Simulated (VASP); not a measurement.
# Be (Fm-3m) in VASP: further runs

Be is run at these levels: PBE; tasks: single point.

Everything below comes from runs of VASP 6.6.1. Logs are shortened: lines on timing, memory, paths and dates and some standing lists are left out, and cuts for length are marked.

### 1 The cell of the first run

The structure is cubic, space group Fm-3m (No. 225). The conventional cell has a = 3.194 Å, b = 3.194 Å, c = 3.194 Å, α = 90.00°, β = 90.00°, γ = 90.00°. Be (site symmetry m-3m) has 12 Be at 2.26 Å within 3.0 Å.

This isn't the form of Be at room conditions, which is hcp.

### 2 Single point, PBE

INCAR reads:

```
  ALGO = Normal
  EDIFF = 1E-6
  ENCUT = 600
  GGA = PE
  GGA_COMPAT = False
  ISIF = 2
  ISMEAR = 0
  LASPH = True
  LCHARG = False
  LREAL = False
  LWAVE = False
  NBANDS = 7
  NELM = 120
  PREC = Accurate
  SIGMA = 0.05
```

KPOINTS reads:

```
k-points
0
Gamma
  22 22 22
```

POSCAR reads:

```
Be
1.0
    0.0000000000      1.5971596744      1.5971596744
    1.5971596744      0.0000000000      1.5971596744
    1.5971596744      1.5971596744      0.0000000000
Be
1
Direct
    0.0000000000      0.0000000000      0.0000000000
```

Potentials or basis: VASP PAW PBE potentials, release 64 (Be).

Launch:

```sh
$ cat potpaw_PBE.64/Be/POTCAR > POTCAR
$ mpirun -np 1 vasp_std > vasp.out
```

OUTCAR:

```text
EDIFF = 1E-6
   ENCUT = 600
   GGA = PE
   ISIF = 2
   ISMEAR = 0
   LASPH = True
   LREAL = False
   NELM = 120
   PREC = Accurate

 ion  position               nearest neighbor table
   1  0.000  0.000  0.000-

  LATTYP: Found a face centered cubic cell.
 ALAT       =     3.1943193488

  Lattice vectors:

 A1 = (   0.0000000000,   1.5971596744,   1.5971596744)
 A2 = (   1.5971596744,   0.0000000000,   1.5971596744)
 A3 = (   1.5971596744,   1.5971596744,   0.0000000000)

Analysis of symmetry for initial positions (statically):
=====================================================================
 Subroutine PRICEL returns:
 Original cell was already a primitive cell.

 Routine SETGRP: Setting up the symmetry group for a
 face centered cubic supercell.

 Subroutine GETGRP returns: Found 48 space group operations
 (whereof 48 operations were pure point group operations)
 out of a pool of 48 trial point group operations.

The static configuration has the point symmetry O_h .

Analysis of symmetry for dynamics (positions and initial velocities):
=====================================================================
 Subroutine PRICEL returns:
 Original cell was already a primitive cell.

 Routine SETGRP: Setting up the symmetry group for a
 face centered cubic supercell.

 Subroutine GETGRP returns: Found 48 space group operations
 (whereof 48 operations were pure point group operations)
 out of a pool of 48 trial point group operations.

The dynamic configuration has the point symmetry O_h .

 Subroutine INISYM returns: Found 48 space group operations
 (whereof 48 operations are pure point group operations),
 and found     1 'primitive' translations

----------------------------------------------------------------------------------------

                                     Primitive cell

  volume of cell :       8.1485

  direct lattice vectors                    reciprocal lattice vectors
     0.000000000  1.597159674  1.597159674    -0.313055738  0.313055738  0.313055738
     1.597159674  0.000000000  1.597159674     0.313055738 -0.313055738  0.313055738
     1.597159674  1.597159674  0.000000000     0.313055738  0.313055738 -0.313055738

  length of vectors
     2.258724873  2.258724873  2.258724873     0.542228443  0.542228443  0.542228443

  position of ions in fractional coordinates (direct lattice)
     0.000000000  0.000000000  0.000000000

  ion indices of the primitive-cell ions
   primitive index   ion index
                 1           1

----------------------------------------------------------------------------------------

 KPOINTS: k-points

Automatic generation of k-mesh.
 Grid dimensions read from file:
 generate k-points for:   22   22   22

 Generating k-lattice:

  Cartesian coordinates                     Fractional coordinates (reciprocal lattice)
    -0.014229806  0.014229806  0.014229806     0.045454545  0.000000000  0.000000000
     0.014229806 -0.014229806  0.014229806     0.000000000  0.045454545  0.000000000
     0.014229806  0.014229806 -0.014229806     0.000000000  0.000000000  0.045454545

  Length of vectors
     0.024646747  0.024646747  0.024646747

  Shift w.r.t. Gamma in fractional coordinates (k-lattice)
     0.000000000  0.000000000  0.000000000

 Subroutine IBZKPT returns following result:
 ===========================================

 Found    328 irreducible k-points:

 Following reciprocal coordinates:
            Coordinates               Weight
  0.000000  0.000000  0.000000      1.000000
  0.045455  0.000000  0.000000      8.000000
  0.090909  0.000000  0.000000      8.000000
  0.136364  0.000000  0.000000      8.000000
  0.181818  0.000000  0.000000      8.000000
  0.227273  0.000000  0.000000      8.000000
[... 16 lines left out ...]
  0.500000  0.045455  0.000000     24.000000
 -0.454545  0.045455  0.000000     24.000000
 [... further k-points ...]
   k-points           NKPTS =    328   k-points in BZ     NKDIM =    328   number of bands    NBANDS=      7
   number of dos      NEDOS =    301   number of ions     NIONS =      1
   total plane-waves  NPLWV =   5832
   dimension x,y,z NGX =    18 NGY =   18 NGZ =   18
   dimension x,y,z NGXF=    36 NGYF=   36 NGZF=   36
   ions per type =               1
   NGX,Y,Z   is equivalent  to a cutoff of  13.25, 13.25, 13.25 a.u.
   NGXF,Y,Z  is equivalent  to a cutoff of  26.50, 26.50, 26.50 a.u.
 SYSTEM =  unknown system
   PREC   = accura    normal or accurate (medium, high low for compatibility)
   ISTART =      0    job   : 0-new  1-cont  2-samecut
   ICHARG =      2    charge: 1-file 2-atom 10-const
   ISPIN  =      1    spin polarized calculation?
   LNONCOLLINEAR =      F non collinear calculations
   LSORBIT =      F    spin-orbit coupling
   LASPH  =      T    aspherical Exc in radial PAW
   ENCUT  =  600.0 eV  44.10 Ry    6.64 a.u.   4.51  4.51  4.51*2*pi/ulx,y,z
   NELM   =    120;   NELMIN=  2; NELMDL= -5     # of ELM steps
   EDIFF  = 0.1E-05   stopping-criterion for ELM
   LREAL  =      F    real-space projection
   EDIFFG = 0.1E-04   stopping-criterion for IOM
   NSW    =      0    number of steps for IOM
   IBRION =     -1    ionic relax: 0-MD 1-quasi-New 2-CG
   NFREE  =      0    steps in history (QN), initial steepest desc. (CG)
   ISIF   =      2    stress and relaxation
   ISYM   =      2    0-nonsym 1-usesym 2-fastsym
   POTIM  = 0.5000    time-step for ionic-motion
   TEBEG  =    0.0;   TEEND  =   0.0 temperature during run
   PSTRESS=    0.0 pullay stress
   NELECT =       2.0000    total number of electrons
   NUPDOWN=      -1.0000    fix difference up-down
   EMIN   =  10.00;   EMAX   =-10.00  energy-range for DOS
   EFERMI =   0.00;   METHOD = LEGACY
   ISMEAR =     0;   SIGMA  =   0.05  broadening in eV -4-tet -1-fermi 0-gaus
   EFERMI_NEDOS =   21; number of points for ismear=-14 and -15
   IALGO  =     38    algorithm
   IMIX   =      4    mixing-type and parameters
     AMIX     =   0.40;   BMIX     =  1.00
     AMIX_MAG =   1.60;   BMIX_MAG =  1.00
  volume/ion in A,a.u.               =       8.15        54.99
  Fermi-wavevector in a.u.,A,eV,Ry     =   1.025006  1.936981 14.294794  1.050638
  Thomas-Fermi vector in A             =   2.158824
   LORBIT       =      0    0 simple, 1 ext, 2 COOP (PROOUT), +10 PAW based schemes
   GGA     = PE    functional components
   LHFCALC =     F    Hartree Fock is set to
   AEXX    =    0.0000 exact exchange contribution
   IVDW    =     0    specifies the selected vdW correction
   LEPSILON=     F    determine dielectric tensor
   LRPA    =     F    only Hartree local field effects (RPA)
 non-spin polarized calculation
 Gauss-broadening in eV      SIGMA  =   0.05
  energy-cutoff  :      600.00
  volume of cell :        8.15
 maximum number of plane-waves:       290
 NGX is ok and might be reduce to    18

 number of electron       2.0000000 magnetization

 Free energy of the ion-electron system (eV)
  ---------------------------------------------------
  ext. energy  EPLUGINS =         0.00000000
  ---------------------------------------------------
  free energy    TOTEN  =        -3.68358037 eV

  energy without entropy =       -3.68340931  energy(sigma->0) =       -3.68349484

 E-fermi :   7.2620     XC(G=0): -10.5114

 val. band max:        7.2506282874   @ k =  -0.4545   0.0909   0.0455
 cond. band min:       7.2724489883   @ k =   0.5000   0.0455   0.0000
 fundamental gap:      0.0218207009
 Fermi energy:         7.2619746678

 k-point     1 :       0.0000    0.0000    0.0000
  band No.  band energies     occupation
      1      -4.4091      2.00000
      2      26.1761      0.00000
      3      26.1761      0.00000
      4      26.1761      0.00000
      5      35.7596      0.00000
      6      35.7596      0.00000
      7      35.7596      0.00000

 k-point     2 :       0.0455    0.0000    0.0000
  band No.  band energies     occupation
      1      -4.3414      2.00000
      2      25.6400      0.00000
      3      26.0614      0.00000
      4      26.0614      0.00000
      5      34.8516      0.00000
      6      35.9820      0.00000
      7      35.9820      0.00000

 k-point     3 :       0.0909    0.0000    0.0000
  band No.  band energies     occupation
      1      -4.1384      2.00000
      2      24.1570      0.00000
      3      25.7553      0.00000
      4      25.7553      0.00000
      5      34.0955      0.00000
      6      36.5699      0.00000
      7      36.5699      0.00000

 k-point     4 :       0.1364    0.0000    0.0000
  band No.  band energies     occupation
      1      -3.8002      2.00000
      2      22.0765      0.00000
      3      25.3404      0.00000
      4      25.3404      0.00000
      5      33.9697      0.00000
      6      37.2574      0.00000
      7      37.2574      0.00000

 k-point     5 :       0.1818    0.0000    0.0000
  band No.  band energies     occupation
      1      -3.3271      2.00000
      2      19.7446      0.00000
      3      24.8955      0.00000
      4      24.8955      0.00000
      5      34.2726      0.00000
      6      37.4915      0.00000
      7      37.4915      0.00000
[... 161 lines left out ...]
 k-point    22 :       0.4545    0.0455    0.0000
  band No.  band energies     occupation
      1       1.5183      2.00000
      2       8.1577      0.00000
      3      22.8827      0.00000
      4      23.3543      0.00000
      5      31.4684      0.00000
      6      33.8571      0.00000
      7      36.6875      0.00000

 k-point    23 :       0.5000    0.0455    0.0000
  band No.  band energies     occupation
      1       2.1462      2.00000
      2       7.2724      0.76703
      3      23.0258      0.00000
      4      23.0869      0.00000
      5      31.4408      0.00000
      6      33.4436      0.00000
      7      36.5785      0.00000

 k-point    24 :      -0.4545    0.0455    0.0000
  band No.  band energies     occupation
      1       2.0040      2.00000
      2       7.4656      0.00000
      3      22.8823      0.00000
      4      23.2447      0.00000
      5      31.6474      0.00000
      6      33.2718      0.00000
      7      36.6587      0.00000

 [... further k-points ...]
[... 5 lines left out ...]
  --------------------------------------------------------------------------------------
  -------------------------------------------------------------------------------------
  Total       -0.1936407     -0.1936407     -0.1936407     -0.0000000      0.0000000      0.0000000
  in kB      -38.0743354    -38.0743354    -38.0743354     -0.0000000      0.0000000      0.0000000
  external PRESSURE =     -38.0743354 kB  Pullay stress =       0.0000000 kB

 VOLUME and BASIS-vectors are now :
 -----------------------------------------------------------------------------
  energy-cutoff  :      600.00
  volume of cell :        8.15
      direct lattice vectors                 reciprocal lattice vectors
     0.000000000  1.597159674  1.597159674    -0.313055738  0.313055738  0.313055738
     1.597159674  0.000000000  1.597159674     0.313055738 -0.313055738  0.313055738
     1.597159674  1.597159674  0.000000000     0.313055738  0.313055738 -0.313055738

 POSITION                                       TOTAL-FORCE (eV/Angst)
 -----------------------------------------------------------------------------------
      0.00000      0.00000      0.00000        -0.000000      0.000000     -0.000000
 -----------------------------------------------------------------------------------
    total drift:                                0.000000      0.000000      0.000000

  FREE ENERGIE OF THE ION-ELECTRON SYSTEM (eV)
  ---------------------------------------------------
  free  energy   TOTEN  =        -3.6835803679 eV

  energy  without entropy=       -3.6834093109  energy(sigma->0) =       -3.68349484
```

It took 11 s on 1 thread of Intel Xeon (Emerald Rapids), shared host; peak memory 0.13 GiB.

Results:

```yaml
Free_energy: -3.6836 eV
Pressure: -3.8 GPa
Band_gap_on_the_k_mesh: zero (bands 1 and 2 overlap by 0.68 eV)
```

Levels at points of the mesh, in eV from the Fermi level:
```csv
k point,band 1,band 2,band 3,band 4,band 5
"(0.00, 0.00, 0.00)",-11.67,18.91,18.91,18.91,28.50
"(0.50, 0.00, 0.00)",-5.14,-0.08,16.06,16.06,25.71
"(0.50, 0.50, 0.00)",-2.59,3.71,9.29,9.29,14.89
```

Caveat: the cell stands under tension.

### 3 Single point, PBE (7.87 Å³/atom)

This run uses another cell than the first one, of 7.87 Å³/atom.

INCAR reads:

```
SYSTEM = Be
PREC     = Accurate       ! precision mode
ENCUT    = 600            ! plane-wave cutoff, eV
EDIFF    = 1E-6           ! SCF threshold, eV
ISMEAR   = 0              ! smearing method
SIGMA    = 0.05           ! smearing width, eV
LREAL    = .FALSE.        ! projectors in reciprocal space
LASPH    = .TRUE.         ! aspherical terms in the spheres
NELM     = 120            ! most SCF steps
ALGO     = Normal         ! electronic algorithm
ISIF     = 2              ! what is computed and relaxed
LWAVE    = .FALSE.        ! write WAVECAR
LCHARG   = .TRUE.         ! write CHGCAR
GGA      = PE             ! functional
LELF     = .TRUE.         ! ELF
LVHAR    = .TRUE.       
NBANDS   = 7              ! bands
GGA_COMPAT= .FALSE.
```

KPOINTS reads:

```
regular mesh
0
G
  22 22 22
  0 0 0
```

POSCAR reads:

```
Be
1.0
    0.0000000000      1.5790088867      1.5790088867
    1.5790088867      0.0000000000      1.5790088867
    1.5790088867      1.5790088867      0.0000000000
Be
1
Direct
    0.0000000000      0.0000000000      0.0000000000
```

Potentials or basis: VASP PAW PBE potentials, release 64 (Be).

Launch:

```sh
$ cat potpaw_PBE.64/Be/POTCAR > POTCAR
$ mpirun -np 1 vasp_std > vasp.out
```

Wall time 12 s (1 thread of Intel Xeon 8481C, shared host); peak memory 0.13 GiB.

It converged, with:

```yaml
Free_energy: -3.6868 eV
Pressure: 0.2 GPa
Band_gap_on_the_k_mesh: zero (bands 1 and 2 overlap by 0.70 eV)
```

Levels at points of the mesh, in eV from the Fermi level:
```tsv
k point	band 1	band 2	band 3	band 4	band 5	band 6
(0.00, 0.00, 0.00)	-11.96	19.36	19.36	19.36	29.03	29.03
(0.50, 0.00, 0.00)	-5.37	-0.07	16.42	16.42	26.18	26.18
(0.50, 0.50, 0.00)	-2.75	3.76	9.45	9.45	15.09	22.68
```

### 4 Single point, PBE (7.93 Å³/atom)

This run uses another cell than the first one, of 7.93 Å³/atom.

INCAR reads:

```
SYSTEM = Be
ALGO     = Normal         ! electronic algorithm
EDIFF    = 1E-6           ! SCF threshold, eV
ENCUT    = 600            ! plane-wave cutoff, eV
GGA      = PE             ! functional
GGA_COMPAT= .False.      
ISIF     = 2              ! what is computed and relaxed
ISMEAR   = 0              ! smearing method
LASPH    = .True.         ! aspherical terms in the spheres
LCHARG   = .False.        ! write CHGCAR
LREAL    = .False.        ! projectors in reciprocal space
LWAVE    = .False.        ! write WAVECAR
NBANDS   = 7              ! bands
NELM     = 120            ! most SCF steps
PREC     = Accurate       ! precision mode
SIGMA    = 0.05           ! smearing width, eV
```

KPOINTS reads:

```
k-points
0
Gamma
  22 22 22
  0 0 0
```

POSCAR reads:

```
Be
1.0
    0.0000000000      1.5830316562      1.5830316562
    1.5830316562      0.0000000000      1.5830316562
    1.5830316562      1.5830316562      0.0000000000
Be
1
Direct
    0.0000000000      0.0000000000      0.0000000000
```

Launch:

```sh
$ cat potpaw_PBE.64/Be/POTCAR > POTCAR
$ mpirun -np 1 vasp_std > vasp.out
```

Wall time 7.9 s (1 thread of Intel Xeon 8481C, shared host); peak memory 0.13 GiB.

The run converged. Its results:

```
Free energy            : -3.6867 eV
Pressure               : -0.8 GPa
Band gap on the k mesh : zero (bands 1 and 2 overlap by 0.69 eV)
```

Levels at points of the mesh, in eV from the Fermi level:
| k point | band 1 | band 2 | band 3 | band 4 | band 5 | band 6 |
| --- | --- | --- | --- | --- | --- | --- |
| (0.00, 0.00, 0.00) | -11.89 | 19.26 | 19.26 | 19.26 | 28.92 | 28.92 |
| (0.50, 0.00, 0.00) | -5.32 | -0.07 | 16.34 | 16.34 | 26.07 | 26.07 |
| (0.50, 0.50, 0.00) | -2.71 | 3.75 | 9.42 | 9.42 | 15.05 | 22.54 |

### 5 Summary

| cell | gap on the mesh (eV) | pressure (GPa) |
| --- | --- | --- |
| a = 2.259 Å, angles 60.0°, 1 atom | none | -3.8 |
| a = 2.233 Å, angles 60.0°, 1 atom | none | 0.2 |
| a = 2.239 Å, angles 60.0°, 1 atom | none | -0.8 |

Alike in all rows: task single point; level PBE; potentials or basis VASP PAW PBE potentials, release 64 (Be); no spin polarisation; k mesh 22 × 22 × 22; cutoff (eV) 600; smearing gaussian 0.05 eV.

Caveats: the cell stands under tension (at least some runs).

Total energies depend on the potentials used, so only differences within one code and one set of settings carry meaning.

The gap in the log of VASP goes by the Fermi energy; the results here count the filled bands.